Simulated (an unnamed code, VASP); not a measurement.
# ZrAgO4 in VASP and in the unnamed code

```
Zr Ag O
1.0
     3.66651    0.00000    0.00000
     0.00000    3.66651    0.00000
     0.00000    0.00000    5.19302
Zr Ag O
1 1 4
Direct
  0.00000 0.00000 0.00000
  0.50000 0.50000 0.50000
  0.50000 0.00000 0.23675
  0.00000 0.50000 0.76325
  0.50000 0.00000 0.76325
  0.00000 0.50000 0.23675
```

Alike in both runs: task single point; functional PBE; k mesh 6 × 6 × 4; occupations gaussian, width 0.1 eV; collinear spin.

|  | VASP | unnamed code |
| --- | --- | --- |
| version | VASP 6.6.1 | unnamed code |
| potentials or method | VASP PAW PBE potentials, release 64 (Zr_sv, Ag, O) | scalar-relativistic, plane waves, PAW |
| plane-wave cutoff (eV) | 520 | 420 |
| valence electrons in the cell | 47 | 55 |

```tsv
	VASP	unnamed code	unnamed code less VASP
gap on the k mesh at the Fermi level (eV)	none	none	-
pressure (GPa)	0.2	0.1	-0.10
rms of the force components (eV/Å)	0.005	0.005	-0.0005
net moment per atom (μB)	0.13	0.13	-0.003
size of the moment on the site where the two differ most (μB)	0.13	0.14	+0.009
```

Site moments also hang on the region over which each program counts them. Atom by atom the forces differ by 0.000 eV/Å (rms over components). A gap of «none» marks a metal or a gap that the smearing closes. The functional is the same, so the differences come from potentials, cutoffs and numerics. VASP's potentials hold 47 valence electrons a cell and the unnamed code's 55, so a difference there can come from the potentials and not from the codes.

Run times:

|  | VASP | unnamed code |
| --- | --- | --- |
| wall time | not given | 14 s |
| run on | 1 core | 1 thread |
| processor | virtual AMD Turin | Intel Xeon Platinum 8488C (Sapphire Rapids) |
| launch command | `mpirun -np 1 vasp_std > vasp.out` | `dft run input.yaml --threads 1 --pin off --max-ram 2048MiB --backend cpu --events-out ev --progress --plain --runs-dir out` |

Each time is that of a single run on a shared host, so it is rough. A time includes anything else that the run computed. The unnamed code was a development build.
